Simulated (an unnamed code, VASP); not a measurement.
**One calculation of InSe, two programs**

```xyz
4
Lattice="2.1113 1.2190 7.4627 -2.1113 1.2190 7.4627 0.0000 -2.4380 7.4627" Properties=species:S:1:pos:R:3 pbc="T T T"
In    0.0000    0.0000    0.0000
In    0.0000    0.0000    2.5119
Se    0.0000    0.0000   13.7799
Se    0.0000    0.0000   18.5821
```

Alike in both runs: task single point; functional PBEsol; k mesh 12 × 12 × 12; occupations gaussian, width 0.03 eV; no spin polarisation.

|  | VASP | unnamed code |
| --- | --- | --- |
| version | VASP 6.6.1 | unnamed code |
| potentials or method | VASP PAW PBE potentials, release 64 (In_d, Se) | scalar-relativistic, plane waves, PAW |
| plane-wave cutoff (eV) | 520 | 420 |
| valence electrons in the cell | 38 | 58 |

The unnamed code gave:

```
gap on the k mesh at the Fermi level (eV)                     : 0.23
least direct gap on the mesh (eV)                             : 0.27
pressure (GPa)                                                : 0.8
traceless stress, the component that is largest in VASP (GPa) : 7.83
rms of the force components (eV/Å)                            : 0.888
```

Estimate VASP's values.

gap on the k mesh at the Fermi level (eV): 0.24; least direct gap on the mesh (eV): 0.27; pressure (GPa): 0.9; traceless stress, the component that is largest in VASP (GPa): 7.81; rms of the force components (eV/Å): 0.883.

VASP's potentials were made for PBE, not for PBEsol. Atom by atom the forces differ by 0.008 eV/Å (rms over components). VASP's potentials hold 38 valence electrons a cell and the unnamed code's 58, so a difference there can come from the potentials and not from the codes.

Run times:

- unnamed code: 108 s of wall time on 1 thread of an Intel Xeon at 2.5 GHz (Skylake/Cascade Lake), started by `dft run input.yaml --threads 1 --pin off --max-ram 2560MiB --backend cpu --events-out ev --progress --plain --runs-dir out`.

Each run was timed once on a host shared with other jobs, which can slow it. A time includes anything else that the run computed. The unnamed code was a development build. These times show the scale of the cost.
